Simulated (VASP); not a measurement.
Write the native input for VASP 6.6.1 that does the following.

* Task: electric field gradients
* Functional: PBE
* Potentials or basis: VASP PAW PBE potentials, release 64 (Ge_d)
* Cutoff: 520 eV
* k mesh: 20 × 20 × 20
* Occupations: fermi-dirac, width 0.03 eV
* Spin: no spin polarisation
* Dipole correction: no
* Further INCAR settings: ALGO = Normal; EDIFF = 1e-08; NBANDS = 13

The structure of Ge lies in POSCAR:

```
Ge
1.0
   -1.6738938523      1.6738938523      1.6738938523
    1.6738938523     -1.6738938523      1.6738938523
    1.6738938523      1.6738938523     -1.6738938523
Ge
1
Direct
    0.0000000000      0.0000000000      0.0000000000
```

This isn't the form of Ge at room conditions, which is diamond.

The input as run:

INCAR

```
SYSTEM = Ge
ALGO = Normal
EDIFF = 1E-8
ENCUT = 520
GGA = PE
ISIF = 2
ISMEAR = -1
LASPH = .True.
LCHARG = .False.
LEFG = .True.
LREAL = .False.
LWAVE = .False.
NBANDS = 13
NELM = 80
PREC = Accurate
SIGMA = 0.03
```

KPOINTS

```
k-points
0
Gamma
  20 20 20
  0 0 0
```

Potentials or basis: VASP PAW PBE potentials, release 64 (Ge_d).

Command:

```bash
$ cat potpaw_PBE.64/Ge_d/POTCAR > POTCAR
$ mpirun -np 1 vasp_std > vasp.out
```

Results of the run:

- Pressure: 1.4 GPa
- Band gap on the k mesh: zero (bands 7 and 8 overlap by 12.24 eV)
- Largest electric field gradient by atom: zero within the noise of the run

Run time: 36 s on 1 thread of Intel(R) Xeon(R) Platinum 8488C (Sapphire Rapids) (shared host), peak memory 0.18 GiB.
